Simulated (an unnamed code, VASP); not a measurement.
**Hg: VASP beside the unnamed code**

```
Hg
1.0
     3.39369    0.00000    0.00000
    -1.69685    2.93902    0.00000
     0.00000    0.00000    5.57041
Hg
2
Direct
  0.66667 0.33333 0.75000
  0.33333 0.66667 0.25000
```

Alike in both runs: task single point; functional PBE; dispersion D3(BJ); k mesh 18 × 18 × 10; occupations gaussian, width 0.15 eV; no spin polarisation.

|  | VASP | unnamed code |
| --- | --- | --- |
| version | VASP 6.6.1 | unnamed code |
| potentials or method | VASP PAW PBE potentials, release 64 (Hg) | scalar-relativistic, plane waves, PAW |
| plane-wave cutoff (eV) | 520 | 420 |
| valence electrons in the cell | 24 | 40 |

|  | VASP | unnamed code | unnamed code less VASP |
| --- | --- | --- | --- |
| gap on the k mesh at the Fermi level (eV) | none | none | - |
| pressure (GPa) | -0.8 | -0.9 | -0.13 |
| traceless stress, the component that is largest in VASP (GPa) | -0.39 | -0.39 | +0.005 |

A gap of «none» marks a metal or a gap that the smearing closes. VASP's potentials hold 24 valence electrons a cell and the unnamed code's 40, so a difference there can come from the potentials and not from the codes.

Spin-orbit coupling is off throughout.

How long it took:

|  | VASP | unnamed code |
| --- | --- | --- |
| wall time | not given | 10 s |
| run on | 1 core | 1 thread |
| processor | Intel Xeon 8259CL | Arm Neoverse V1 |
| launch command | `mpirun -np 1 vasp_std > vasp.out` | `dft run input.yaml --threads 1 --pin off --max-ram 2048MiB --backend cpu --events-out ev --progress --plain --runs-dir out` |

Each time is that of a single run on a host shared with other jobs, which can slow it. A time includes anything else that the run computed. The unnamed code was a development build.
